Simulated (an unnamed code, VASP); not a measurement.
## C in VASP and in the unnamed code

```xyz
8
Lattice="-2.4104 2.4104 2.4104 2.4104 -2.4104 2.4104 2.4104 2.4104 -2.4104" Properties=species:S:1:pos:R:3 pbc="T T T"
C    -0.5936    0.9754    0.7845
C     1.6259    1.6259    1.6259
C     0.7845   -0.7845    0.7845
C     0.7845    0.7845   -0.7845
C     1.6259   -1.6259    1.6259
C     0.7845    0.7845    0.7845
C    -1.6259    1.6259    1.6259
C     1.6259    1.6259   -1.6259
```

Alike in both runs: task single point; functional LDA; k mesh 8 × 8 × 8; occupations gaussian, width 0.05 eV; no spin polarisation.

|  | VASP | unnamed code |
| --- | --- | --- |
| version | VASP 6.6.1 | unnamed code |
| potentials or method | VASP PAW LDA potentials, release 64 (C) | scalar-relativistic, plane waves, PAW |
| plane-wave cutoff (eV) | 520 | 420 |
| valence electrons in the cell | 32 | 32 |

The unnamed code gave:

| Quantity | Value |
| --- | --- |
| gap on the k mesh at the Fermi level (eV) | 1.36 |
| least direct gap on the mesh (eV) | 2.56 |
| pressure (GPa) | 3.3 |
| traceless stress, the component that is largest in VASP (GPa) | 15.59 |
| rms of the force components (eV/Å) | 2.166 |

**Question.** What did VASP give for the same quantities?

**Answer.** gap on the k mesh at the Fermi level (eV): 1.35; least direct gap on the mesh (eV): 2.56; pressure (GPa): 4.4; traceless stress, the component that is largest in VASP (GPa): 15.71; rms of the force components (eV/Å): 2.176.

LDA's correlation is that of Perdew and Zunger in VASP and of Perdew and Wang (1992) in the unnamed code. Atom by atom the forces differ by 0.031 eV/Å (rms over components).

Run times:

|  | VASP | unnamed code |
| --- | --- | --- |
| wall time | not given | 15 s |
| run on | 1 core | 2 threads |
| processor | Intel Xeon 8259CL | Arm Neoverse V1 |
| launch command | `mpirun -np 1 vasp_std > vasp.out` | `dft run input.yaml --threads 2 --pin off --max-ram 5120MiB --backend cpu --events-out ev --progress --plain --runs-dir out` |

Each time is that of a single run on a shared host, so it is rough. A run may also have computed things that aren't shown. The unnamed code was a development build. These times show the scale of the cost.
